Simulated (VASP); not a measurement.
A run of VASP 6.6.1:

POSCAR

```
BaTiO3
1.0
    3.9998000000      0.0000000000      0.0000000000
    0.0000000000      3.9998000000      0.0000000000
    0.0000000000      0.0000000000      4.0180000000
Ba Ti O
1 1 3
Direct
    0.0000000000      0.0000000000      0.0000000000
    0.5000000000      0.5000000000      0.4900000000
    0.0000000000      0.5000000000      0.5170000000
    0.5000000000      0.0000000000      0.5170000000
    0.5000000000      0.5000000000      0.0190000000
```

File INCAR.step1:

```
ALGO     = Normal         # electronic algorithm
EDIFF    = 1E-4           # SCF threshold, eV
ENCUT    = 600            # plane-wave cutoff, eV
GGA      = PE             # functional
ISMEAR   = -1             # smearing method
LASPH    = T              # aspherical terms in the spheres
LCHARG   = F              # write CHGCAR
LREAL    = F              # projectors in reciprocal space
LWAVE    = T              # write WAVECAR
NELM     = 100            # most SCF steps
PREC     = Accurate       # precision mode
SIGMA    = 0.05           # smearing width, eV
```

File INCAR.step2:

```
ALGO     = Normal         # electronic algorithm
EDIFF    = 1E-6           # SCF threshold, eV
EDIFFG   = -0.01          # ionic threshold
ENCUT    = 600            # plane-wave cutoff, eV
IBRION   = 2              # ionic algorithm
ISIF     = 3              # what is computed and relaxed
ISMEAR   = -1             # smearing method
ISTART   = 1            
LASPH    = T              # aspherical terms in the spheres
LCHARG   = F              # write CHGCAR
LMIXTAU  = T            
LREAL    = F              # projectors in reciprocal space
LWAVE    = F              # write WAVECAR
METAGGA  = R2SCAN         # meta-GGA
NELM     = 100            # most SCF steps
NSW      = 60             # ionic steps
PREC     = Accurate       # precision mode
SIGMA    = 0.05           # smearing width, eV
```

The input KPOINTS:

```
k-points
0
Gamma
  7 7 7
```

Potentials or basis: VASP PAW PBE potentials, release 64 (Ba_sv, Ti_sv, O).

The run is started by

```bash
$ cat potpaw_PBE.64/Ba_sv/POTCAR potpaw_PBE.64/Ti_sv/POTCAR potpaw_PBE.64/O/POTCAR > POTCAR
$ cp INCAR.step1 INCAR
$ mpirun -np 1 vasp_std > vasp.out
$ cp INCAR.step2 INCAR
$ mpirun -np 1 vasp_std > vasp.out
```

Hardware: 1 thread of Intel Xeon 8259CL, with other jobs on the host.

Task: Estimate the wall time of this run.

Result: It took 39 min on 1 thread of Intel Xeon 8259CL (shared host), peak memory 0.27 GiB. Counts: k points 40, ion steps 14.
